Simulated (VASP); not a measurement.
# BaScO3 (Pm-3m) in VASP: relaxation of cell and atoms with LDA

Aim: the relaxation of cell and atoms of BaScO3 with LDA.

Program: VASP 6.6.1. These are calculated values, not measurements. Logs are shortened: lines on timing, memory, paths and dates and some standing lists are left out, and cuts for length are marked.

## 1. The cell of the first run

It takes space group Pm-3m (No. 221, cubic). Conventional cell: a = 4.220 Å, b = 4.220 Å, c = 4.220 Å, α = 90.00°, β = 90.00°, γ = 90.00°. Within 3.9 Å of Ba (site symmetry m-3m) lie 12 O at 2.98 Å and 8 Sc at 3.65 Å. Within 2.8 Å of Sc (site symmetry m-3m) lie 6 O at 2.11 Å. Within 2.8 Å of O (site symmetry 4/mmm) lie 2 Sc at 2.11 Å.

## 2. Relaxation of cell and atoms, LDA

Input file INCAR:

```
  ALGO = Normal
  EDIFF = 1E-7
  EDIFFG = -0.03
  ENCUT = 600
  GGA = CA
  GGA_COMPAT = False
  IBRION = 2
  ISIF = 3
  ISMEAR = -1
  LASPH = True
  LCHARG = False
  LREAL = False
  LWAVE = False
  NELM = 120
  NELMIN = 4
  NSW = 50
  PREC = Accurate
  SIGMA = 0.02
```

Input file KPOINTS:

```
k-points
0
Gamma
  6 6 6
```

Input file POSCAR:

```
BaScO3
1.0
    4.2196970000      0.0000000000      0.0000000000
    0.0000000000      4.2196970000      0.0000000000
    0.0000000000      0.0000000000      4.2196970000
Ba Sc O
1 1 3
Direct
    0.0000000000      0.0000000000      0.0000000000
    0.5000000000      0.5000000000      0.5000000000
    0.5000000000      0.5000000000      0.0000000000
    0.5000000000      0.0000000000      0.5000000000
    0.0000000000      0.5000000000      0.5000000000
```

Potentials or basis: VASP PAW LDA potentials, release 64 (Ba_sv, Sc_sv, O).

On the command line:

```
$ cat potpaw_LDA.64/Ba_sv/POTCAR potpaw_LDA.64/Sc_sv/POTCAR potpaw_LDA.64/O/POTCAR > POTCAR
$ mpirun -np 1 vasp_std > vasp.out
```

OUTCAR:

```text
EDIFF = 1E-7
   EDIFFG = -0.03
   ENCUT = 600
   GGA = CA
   IBRION = 2
   ISIF = 3
   ISMEAR = -1
   LASPH = True
   LREAL = False
   NELM = 120
   NELMIN = 4
   NSW = 50
   PREC = Accurate

 ion  position               nearest neighbor table
   1  0.000  0.000  0.000-   3 2.98   4 2.98   5 2.98   4 2.98   5 2.98   3 2.98   5 2.98   5 2.98
                             3 2.98   4 2.98   4 2.98   3 2.98   2 3.65   2 3.65   2 3.65   2 3.65
   2  0.500  0.500  0.500-   3 2.11   4 2.11   5 2.11   3 2.11   4 2.11   5 2.11   1 3.65   1 3.65
                             1 3.65   1 3.65   1 3.65   1 3.65   1 3.65   1 3.65
   3  0.500  0.500  0.000-   2 2.11   2 2.11   1 2.98   1 2.98   1 2.98   1 2.98
   4  0.500  0.000  0.500-   2 2.11   2 2.11   1 2.98   1 2.98   1 2.98   1 2.98
   5  0.000  0.500  0.500-   2 2.11   2 2.11   1 2.98   1 2.98   1 2.98   1 2.98

  LATTYP: Found a simple cubic cell.
 ALAT       =     4.2196970000

  Lattice vectors:

 A1 = (   4.2196970000,   0.0000000000,   0.0000000000)
 A2 = (   0.0000000000,   4.2196970000,   0.0000000000)
 A3 = (   0.0000000000,   0.0000000000,   4.2196970000)

Analysis of symmetry for initial positions (statically):
=====================================================================
 Subroutine PRICEL returns:
 Original cell was already a primitive cell.

 Routine SETGRP: Setting up the symmetry group for a
 simple cubic supercell.

 Subroutine GETGRP returns: Found 48 space group operations
 (whereof 48 operations were pure point group operations)
 out of a pool of 48 trial point group operations.

The static configuration has the point symmetry O_h .

Analysis of symmetry for dynamics (positions and initial velocities):
=====================================================================
 Subroutine PRICEL returns:
 Original cell was already a primitive cell.

 Routine SETGRP: Setting up the symmetry group for a
 simple cubic supercell.

 Subroutine GETGRP returns: Found 48 space group operations
 (whereof 48 operations were pure point group operations)
 out of a pool of 48 trial point group operations.

The dynamic configuration has the point symmetry O_h .

 Subroutine INISYM returns: Found 48 space group operations
 (whereof 48 operations are pure point group operations),
 and found     1 'primitive' translations

----------------------------------------------------------------------------------------

                                     Primitive cell

  volume of cell :      75.1353

  direct lattice vectors                    reciprocal lattice vectors
     4.219697000  0.000000000  0.000000000     0.236983840  0.000000000  0.000000000
     0.000000000  4.219697000  0.000000000     0.000000000  0.236983840  0.000000000
     0.000000000  0.000000000  4.219697000     0.000000000  0.000000000  0.236983840

  length of vectors
     4.219697000  4.219697000  4.219697000     0.236983840  0.236983840  0.236983840

  position of ions in fractional coordinates (direct lattice)
     0.000000000  0.000000000  0.000000000
     0.500000000  0.500000000  0.500000000
     0.500000000  0.500000000  0.000000000
     0.500000000  0.000000000  0.500000000
     0.000000000  0.500000000  0.500000000

  ion indices of the primitive-cell ions
   primitive index   ion index
                 1           1
                 2           2
                 3           3
                 4           4
                 5           5

----------------------------------------------------------------------------------------

 KPOINTS: k-points

Automatic generation of k-mesh.
 Grid dimensions read from file:
 generate k-points for:    6    6    6

 Generating k-lattice:

  Cartesian coordinates                     Fractional coordinates (reciprocal lattice)
     0.039497307  0.000000000  0.000000000     0.166666667  0.000000000  0.000000000
     0.000000000  0.039497307  0.000000000     0.000000000  0.166666667  0.000000000
     0.000000000  0.000000000  0.039497307     0.000000000  0.000000000  0.166666667

  Length of vectors
     0.039497307  0.039497307  0.039497307

  Shift w.r.t. Gamma in fractional coordinates (k-lattice)
     0.000000000  0.000000000  0.000000000

 Subroutine IBZKPT returns following result:
 ===========================================

 Found     20 irreducible k-points:

 Following reciprocal coordinates:
            Coordinates               Weight
  0.000000  0.000000  0.000000      1.000000
  0.166667  0.000000  0.000000      6.000000
  0.333333  0.000000  0.000000      6.000000
  0.500000  0.000000  0.000000      3.000000
  0.166667  0.166667  0.000000     12.000000
  0.333333  0.166667  0.000000     24.000000
[... 12 lines left out ...]
  0.500000  0.500000  0.333333      6.000000
  0.500000  0.500000  0.500000      1.000000
   k-points           NKPTS =     20   k-points in BZ     NKDIM =     20   number of bands    NBANDS=     23
   number of dos      NEDOS =    301   number of ions     NIONS =      5
   total plane-waves  NPLWV =  46656
   dimension x,y,z NGX =    36 NGY =   36 NGZ =   36
   dimension x,y,z NGXF=    72 NGYF=   72 NGZF=   72
   ions per type =               1   1   3
   NGX,Y,Z   is equivalent  to a cutoff of  14.18, 14.18, 14.18 a.u.
   NGXF,Y,Z  is equivalent  to a cutoff of  28.37, 28.37, 28.37 a.u.
 SYSTEM =  unknown system
   PREC   = accura    normal or accurate (medium, high low for compatibility)
   ISTART =      0    job   : 0-new  1-cont  2-samecut
   ICHARG =      2    charge: 1-file 2-atom 10-const
   ISPIN  =      1    spin polarized calculation?
   LNONCOLLINEAR =      F non collinear calculations
   LSORBIT =      F    spin-orbit coupling
   LASPH  =      T    aspherical Exc in radial PAW
   ENCUT  =  600.0 eV  44.10 Ry    6.64 a.u.   8.43  8.43  8.43*2*pi/ulx,y,z
   NELM   =    120;   NELMIN=  4; NELMDL= -5     # of ELM steps
   EDIFF  = 0.1E-06   stopping-criterion for ELM
   LREAL  =      F    real-space projection
   EDIFFG = -.3E-01   stopping-criterion for IOM
   NSW    =     50    number of steps for IOM
   IBRION =      2    ionic relax: 0-MD 1-quasi-New 2-CG
   NFREE  =      1    steps in history (QN), initial steepest desc. (CG)
   ISIF   =      3    stress and relaxation
   ISYM   =      2    0-nonsym 1-usesym 2-fastsym
   POTIM  = 0.5000    time-step for ionic-motion
   TEBEG  =    0.0;   TEEND  =   0.0 temperature during run
   PSTRESS=    0.0 pullay stress
   NELECT =      39.0000    total number of electrons
   NUPDOWN=      -1.0000    fix difference up-down
   EMIN   =  10.00;   EMAX   =-10.00  energy-range for DOS
   EFERMI =   0.00;   METHOD = LEGACY
   ISMEAR =    -1;   SIGMA  =   0.02  broadening in eV -4-tet -1-fermi 0-gaus
   EFERMI_NEDOS =   21; number of points for ismear=-14 and -15
   IALGO  =     38    algorithm
   IMIX   =      4    mixing-type and parameters
     AMIX     =   0.40;   BMIX     =  1.00
     AMIX_MAG =   1.60;   BMIX_MAG =  1.00
  volume/ion in A,a.u.               =      15.03       101.41
  Fermi-wavevector in a.u.,A,eV,Ry     =   1.315674  2.486264 23.551674  1.730999
  Thomas-Fermi vector in A             =   2.445840
   LORBIT       =      0    0 simple, 1 ext, 2 COOP (PROOUT), +10 PAW based schemes
   GGA     = CA    functional components
   LHFCALC =     F    Hartree Fock is set to
   AEXX    =    0.0000 exact exchange contribution
   IVDW    =     0    specifies the selected vdW correction
   LEPSILON=     F    determine dielectric tensor
   LRPA    =     F    only Hartree local field effects (RPA)
 conjugate gradient relaxation of ions
 non-spin polarized calculation
  energy-cutoff  :      600.00
  volume of cell :       75.14
 maximum number of plane-waves:      2522
 NGX is ok and might be reduce to    36

--------------------------------------- Ionic step        1  -------------------------------------------

 number of electron      39.0000021 magnetization

 Free energy of the ion-electron system (eV)
  ---------------------------------------------------
  ext. energy  EPLUGINS =         0.00000000
  ---------------------------------------------------
  free energy    TOTEN  =       -40.41511720 eV

  energy without entropy =      -40.40558587  energy(sigma->0) =      -40.41035154

------------------------ aborting loop because EDIFF is reached ----------------------------------------

  FORCE on cell =-STRESS in cart. coord.  units (eV):
  Direction    XX          YY          ZZ          XY          YZ          ZX
  --------------------------------------------------------------------------------------
  -------------------------------------------------------------------------------------
  Total       -4.1055167     -4.1055167     -4.1055167      0.0000000      0.0000000     -0.0000000
  in kB      -87.5456560    -87.5456560    -87.5456560      0.0000000      0.0000000     -0.0000000
  external PRESSURE =     -87.5456560 kB  Pullay stress =       0.0000000 kB
[... 63 lines left out ...]
  energy  without entropy=      -40.4940955401  energy(sigma->0) =      -40.49915531

--------------------------------------- Ionic step        3  -------------------------------------------

 number of electron      38.9999984 magnetization

 Free energy of the ion-electron system (eV)
  ---------------------------------------------------
  ext. energy  EPLUGINS =         0.00000000
  ---------------------------------------------------
  free energy    TOTEN  =       -40.57249560 eV

  energy without entropy =      -40.56233948  energy(sigma->0) =      -40.56741754

 E-fermi :   1.7051     XC(G=0): -11.2772

 val. band max:        1.6965934899   @ k =   0.3333   0.0000   0.0000
 cond. band min:       1.7099396046   @ k =   0.3333   0.3333   0.3333
 fundamental gap:      0.0133461146
 Fermi energy:         1.7051114673

 k-point     1 :       0.0000    0.0000    0.0000
  band No.  band energies     occupation
      1     -43.8597      2.00000
      2     -22.9833      2.00000
      3     -22.9833      2.00000
      4     -22.9833      2.00000
      5     -22.8831      2.00000
      6     -14.1474      2.00000
[... 541 lines left out ...]
  FREE ENERGIE OF THE ION-ELECTRON SYSTEM (eV)
  ---------------------------------------------------
  free  energy   TOTEN  =       -40.5724955993 eV

  energy  without entropy=      -40.5623394797  energy(sigma->0) =      -40.56741754

 reached required accuracy - stopping structural energy minimisation
```

It took 89 s on 1 thread of Intel Xeon 8481C, shared host; peak memory 0.21 GiB.

What came out:

```yaml
Free_energy: -40.5725 eV
Relaxed_volume: 13.95 Å³/atom
Relaxed_cell: a = 4.117 Å, b = 4.117 Å, c = 4.117 Å, α = 90.00°, β = 90.00°, γ = 90.00°
Space_group_after_relaxing_to_0.1_Å: Pm-3m (No. 221)
Energy_gained_by_relaxing: 31.5 meV/atom
Ionic_steps: 3
Pressure_after_relaxing: 0.0 GPa
Band_gap_on_the_k_mesh: zero (an odd number of electrons rules out a gap without spin polarisation)
```

The path:
```csv
step,energy change (eV),largest force (eV/Å),pressure (GPa),volume (Å³)
1,0.0000,0.0000,-8.75,75.14
2,-0.0891,0.0000,7.16,66.56
3,-0.1574,0.0000,-0.04,69.76
```

Final structure:
```xyz
5
Lattice="4.1166 0.0000 0.0000 0.0000 4.1166 0.0000 0.0000 0.0000 4.1166" Properties=species:S:1:pos:R:3 pbc="T T T"
Ba    0.0000    0.0000    0.0000
Sc    2.0583    2.0583    2.0583
O     2.0583    2.0583    0.0000
O     2.0583    0.0000    2.0583
O     0.0000    2.0583    2.0583
```

Caveat: spin-orbit coupling is left out, which moves the levels of the heavy elements; an odd number of electrons without spin polarisation forces a metal; a magnetic or distorted state may lie lower.
